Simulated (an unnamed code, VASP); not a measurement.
## Two plane-wave programs on NiGe

```xyz
2
Lattice="-1.4940 -1.4940 -3.4815 -1.4940 -3.4815 -1.4940 -3.4815 -1.4940 -1.4940" Properties=species:S:1:pos:R:3 pbc="T T T"
Ni   -2.9879   -4.9754   -4.9754
Ge   -3.2347   -3.2347   -3.2347
```

Alike in both runs: functional PBEsol; k mesh 18 × 18 × 18; occupations gaussian, width 0.1 eV; no spin polarisation.

The unnamed code relaxed the structure, and its values are those at the end. VASP's run is a single point on that final structure, the one shown.

|  | VASP | unnamed code |
| --- | --- | --- |
| version | VASP 6.6.1 | unnamed code |
| potentials or method | VASP PAW PBE potentials, release 64 (Ni, Ge_d) | scalar-relativistic, plane waves, PAW |
| plane-wave cutoff (eV) | 520 | 420 |
| valence electrons in the cell | 24 | 32 |

The unnamed code gave:

| Quantity | Value |
| --- | --- |
| gap on the k mesh at the Fermi level (eV) | none |
| pressure (GPa) | 0.0 |

What did VASP give for the same quantities?

gap on the k mesh at the Fermi level (eV): none; pressure (GPa): 0.2.

VASP's potentials were made for PBE, not for PBEsol. A gap of «none» marks a metal or a gap that the smearing closes. With one functional, cell and mesh, what is left measures potentials, basis and numerics. VASP's potentials hold 24 valence electrons a cell and the unnamed code's 32, so a difference there can come from the potentials and not from the codes.

Run times:

- unnamed code: 182 s of wall time on 1 thread of an Arm Neoverse V1, started by `dft run input.yaml --threads 1 --pin off --max-ram 2560MiB --backend cpu --events-out ev --progress --plain --runs-dir out`.

Each run was timed once on a shared host, so it is rough. The unnamed code's time covers its whole relaxation, of 9 steps. The unnamed code was a development build. These times show the scale of the cost.
